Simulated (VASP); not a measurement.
# FrF (Pm-3m) in VASP: further runs, part 2 of 3

VASP 6.6.1. Earlier steps stand in the parts before.

## Step 3: Single point, PBEsol (25.26 Å³/atom)

This run uses another cell than the first one, of 25.26 Å³/atom.

The input, INCAR:

```
SYSTEM = FrF
ALGO = Normal
EDIFF = 1E-6
ENCUT = 600
GGA = PS
GGA_COMPAT = .FALSE.
ISIF = 2
ISMEAR = 0
LASPH = .TRUE.
LCHARG = .FALSE.
LREAL = .FALSE.
LWAVE = .FALSE.
NBANDS = 15
NELM = 120
PREC = Accurate
SIGMA = 0.05
```

The input, KPOINTS:

```
k-points
0
G
  6 6 6
  0 0 0
```

The input, POSCAR:

```
FrF
1.0
    3.6965888231      0.0000000000      0.0000000000
    0.0000000000      3.6965888231      0.0000000000
    0.0000000000      0.0000000000      3.6965888231
Fr F
1 1
Direct
    0.0000000000      0.0000000000      0.0000000000
    0.5000000000      0.5000000000      0.5000000000
```

Potentials or basis: VASP PAW PBE potentials, release 64 (Fr_sv, F).

Launch:

```console
cat potpaw_PBE.64/Fr_sv/POTCAR potpaw_PBE.64/F/POTCAR > POTCAR
mpirun -np 1 vasp_std > vasp.out
```

OUTCAR:

```text
SYSTEM = FrF
   EDIFF = 1E-6
   ENCUT = 600
   GGA = PS
   ISIF = 2
   ISMEAR = 0
   LASPH = .TRUE.
   LREAL = .FALSE.
   NELM = 120
   PREC = Accurate

 ion  position               nearest neighbor table
   1  0.000  0.000  0.000-
   2  0.500  0.500  0.500-

  LATTYP: Found a simple cubic cell.
 ALAT       =     3.6965888231

  Lattice vectors:

 A1 = (   3.6965888231,   0.0000000000,   0.0000000000)
 A2 = (   0.0000000000,   3.6965888231,   0.0000000000)
 A3 = (   0.0000000000,   0.0000000000,   3.6965888231)

Analysis of symmetry for initial positions (statically):
=====================================================================
 Subroutine PRICEL returns:
 Original cell was already a primitive cell.

 Routine SETGRP: Setting up the symmetry group for a
 simple cubic supercell.

 Subroutine GETGRP returns: Found 48 space group operations
 (whereof 48 operations were pure point group operations)
 out of a pool of 48 trial point group operations.

The static configuration has the point symmetry O_h .

Analysis of symmetry for dynamics (positions and initial velocities):
=====================================================================
 Subroutine PRICEL returns:
 Original cell was already a primitive cell.

 Routine SETGRP: Setting up the symmetry group for a
 simple cubic supercell.

 Subroutine GETGRP returns: Found 48 space group operations
 (whereof 48 operations were pure point group operations)
 out of a pool of 48 trial point group operations.

The dynamic configuration has the point symmetry O_h .

 Subroutine INISYM returns: Found 48 space group operations
 (whereof 48 operations are pure point group operations),
 and found     1 'primitive' translations

----------------------------------------------------------------------------------------

                                     Primitive cell

  volume of cell :      50.5130
[... 111 lines left out ...]
   AEXX    =    0.0000 exact exchange contribution
   IVDW    =     0    specifies the selected vdW correction
   LEPSILON=     F    determine dielectric tensor
   LRPA    =     F    only Hartree local field effects (RPA)
 non-spin polarized calculation
 Gauss-broadening in eV      SIGMA  =   0.05
  energy-cutoff  :      600.00
  volume of cell :       50.51
 maximum number of plane-waves:      1743
 NGX is ok and might be reduce to    30
   NGX = 15   NGY = 15   NGZ = 15

 number of electron      15.9999992 magnetization

 Free energy of the ion-electron system (eV)
  ---------------------------------------------------
  ext. energy  EPLUGINS =         0.00000000
  ---------------------------------------------------
  free energy    TOTEN  =        -7.74565056 eV

  energy without entropy =       -7.74565056  energy(sigma->0) =       -7.74565056

 E-fermi :  -0.0359     XC(G=0):  -9.4383

 val. band max:       -0.2560883266   @ k =   0.0000   0.0000   0.0000
 cond. band min:       4.9305723139   @ k =   0.0000   0.0000   0.0000
 fundamental gap:      5.1866606405
 Fermi energy:        -0.0359436881

 k-point     1 :       0.0000    0.0000    0.0000
  band No.  band energies     occupation
      1     -21.3647      2.00000
      2     -18.8958      2.00000
      3      -4.0752      2.00000
      4      -4.0752      2.00000
      5      -4.0752      2.00000
      6      -0.2561      2.00000
      7      -0.2561      2.00000
      8      -0.2561      2.00000
      9       4.9306      0.00000
     10       5.9015      0.00000
     11       5.9015      0.00000
     12      14.0270      0.00000
     13      14.0323      0.00000
     14      14.0374      0.00000
[... 329 lines left out ...]
      2     -18.9421      2.00000
      3      -5.5289      2.00000
      4      -5.5289      2.00000
      5      -5.5289      2.00000
      6      -1.3120      2.00000
      7      -1.3120      2.00000
      8      -1.3120      2.00000
      9       7.8260      0.00000
     10       7.8260      0.00000
     11       7.8260      0.00000
     12      12.7322      0.00000
     13      14.5769      0.00000
     14      14.5769      0.00000
     15      14.5769      0.00000

------------------------ aborting loop because EDIFF is reached ----------------------------------------

  FORCE on cell =-STRESS in cart. coord.  units (eV):
  Direction    XX          YY          ZZ          XY          YZ          ZX
  --------------------------------------------------------------------------------------
  -------------------------------------------------------------------------------------
  Total       -0.0591900     -0.0591900     -0.0591900     -0.0000000      0.0000000     -0.0000000
  in kB       -1.8773955     -1.8773955     -1.8773955     -0.0000000      0.0000000     -0.0000000
  external PRESSURE =      -1.8773955 kB  Pullay stress =       0.0000000 kB

 VOLUME and BASIS-vectors are now :
 -----------------------------------------------------------------------------
  energy-cutoff  :      600.00
  volume of cell :       50.51
      direct lattice vectors                 reciprocal lattice vectors
     3.696588823  0.000000000  0.000000000     0.270519673  0.000000000  0.000000000
     0.000000000  3.696588823  0.000000000     0.000000000  0.270519673  0.000000000
     0.000000000  0.000000000  3.696588823     0.000000000  0.000000000  0.270519673

 POSITION                                       TOTAL-FORCE (eV/Angst)
 -----------------------------------------------------------------------------------
      0.00000      0.00000      0.00000         0.000000      0.000000      0.000000
      1.84829      1.84829      1.84829         0.000000      0.000000      0.000000
 -----------------------------------------------------------------------------------
    total drift:                                0.000000      0.000000      0.000000

  FREE ENERGIE OF THE ION-ELECTRON SYSTEM (eV)
  ---------------------------------------------------
  free  energy   TOTEN  =        -7.7456505645 eV

  energy  without entropy=       -7.7456505645  energy(sigma->0) =       -7.74565056
```

OSZICAR:

```text
N       E                     dE             d eps       ncg     rms          rms(c)
DAV:   1     0.118011205397E+03    0.11801E+03   -0.77034E+03   600   0.107E+03
DAV:   2    -0.141860217044E+01   -0.11943E+03   -0.10620E+03   815   0.221E+02
DAV:   3    -0.898024290055E+01   -0.75616E+01   -0.75194E+01   859   0.630E+01
DAV:   4    -0.910172624409E+01   -0.12148E+00   -0.12144E+00   889   0.724E+00
DAV:   5    -0.910330532833E+01   -0.15791E-02   -0.15790E-02   854   0.767E-01    0.636E+00
DAV:   6    -0.784467022631E+01    0.12586E+01   -0.32890E+00   621   0.215E+01    0.265E+00
DAV:   7    -0.778636996664E+01    0.58300E-01   -0.30608E-01   720   0.444E+00    0.178E+00
DAV:   8    -0.774601141027E+01    0.40359E-01   -0.10923E-01   677   0.292E+00    0.405E-01
DAV:   9    -0.774545755901E+01    0.55385E-03   -0.18664E-02   819   0.994E-01    0.217E-01
DAV:  10    -0.774563531605E+01   -0.17776E-03   -0.18022E-03   751   0.363E-01    0.843E-02
DAV:  11    -0.774564911903E+01   -0.13803E-04   -0.14108E-04   834   0.104E-01    0.376E-02
DAV:  12    -0.774565667239E+01   -0.75534E-05   -0.50864E-05   740   0.632E-02    0.217E-02
DAV:  13    -0.774565040983E+01    0.62626E-05   -0.13000E-05   761   0.316E-02    0.333E-03
DAV:  14    -0.774565056448E+01   -0.15465E-06   -0.97761E-07   578   0.711E-03
   1 F= -.77456506E+01 E0= -.77456506E+01  d E =-.153563E-11
```

It took 14 s on 1 thread of Intel Xeon Platinum 8488C (Sapphire Rapids), shared host; peak memory 0.19 GiB.

Results:

```yaml
Free_energy: -7.7457 eV
Pressure: -0.2 GPa
Band_gap_on_the_k_mesh: 5.19 eV
```

Levels at points of the mesh, in eV from the valence-band top:
```csv
k point,band 6,band 7,band 8,band 9,band 10,band 11
"(0.00, 0.00, 0.00)",0.00,0.00,0.00,5.19,6.16,6.16
"(0.50, 0.00, 0.00)",-0.99,-0.43,-0.43,7.22,7.45,10.66
"(0.50, 0.50, 0.00)",-0.34,-0.12,-0.12,6.10,7.35,10.70
"(0.50, 0.50, 0.50)",-1.06,-1.06,-1.06,8.08,8.08,8.08
```

Caveat: the PAW data sets were made with another functional, which shifts forces and pressure a little; spin-orbit coupling is left out, which moves the levels of the heavy elements.

## Step 4: Single point, PBEsol (25.36 Å³/atom)

This run uses another cell than the first one, of 25.36 Å³/atom.

The input, INCAR:

```
SYSTEM = FrF
ALGO = Normal ; EDIFF = 1E-6
ENCUT = 600 ; GGA = PS
GGA_COMPAT = .FALSE. ; ISIF = 2
ISMEAR = 0 ; LASPH = .TRUE.
LCHARG = .FALSE. ; LREAL = .FALSE.
LWAVE = .FALSE. ; NBANDS = 15
NELM = 120 ; PREC = Accurate
SIGMA = 0.05
```

KPOINTS is that of step 3.

The input, POSCAR:

```
FrF
1.0
    3.7015110510      0.0000000000      0.0000000000
    0.0000000000      3.7015110510      0.0000000000
    0.0000000000      0.0000000000      3.7015110510
Fr F
1 1
Direct
    0.0000000000      0.0000000000      0.0000000000
    0.5000000000      0.5000000000      0.5000000000
```

Launch:

```console
cat potpaw_PBE.64/Fr_sv/POTCAR potpaw_PBE.64/F/POTCAR > POTCAR
mpirun -np 1 vasp_std > vasp.out
```

Run time: 14 s. Hardware: 1 thread of Intel Xeon Platinum 8488C (Sapphire Rapids), shared host; peak memory 0.19 GiB.

Results (log left out):

| Quantity | Value |
| --- | --- |
| Free energy | -7.7457 eV |
| Pressure | -0.2 GPa |
| Band gap on the k mesh | 5.16 eV |

Levels at points of the mesh, in eV from the valence-band top:
```
           k point  band 6  band 7  band 8  band 9  band 10  band 11
(0.00, 0.00, 0.00)    0.00    0.00    0.00    5.16     6.16     6.16
(0.50, 0.00, 0.00)   -0.98   -0.43   -0.43    7.21     7.43    10.66
(0.50, 0.50, 0.00)   -0.33   -0.12   -0.12    6.10     7.34    10.69
(0.50, 0.50, 0.50)   -1.04   -1.04   -1.04    8.07     8.07     8.07
```

Caveat: the PAW data sets were made with another functional, which shifts forces and pressure a little; spin-orbit coupling is left out, which moves the levels of the heavy elements.

(Part 2 of 3 ends here.)
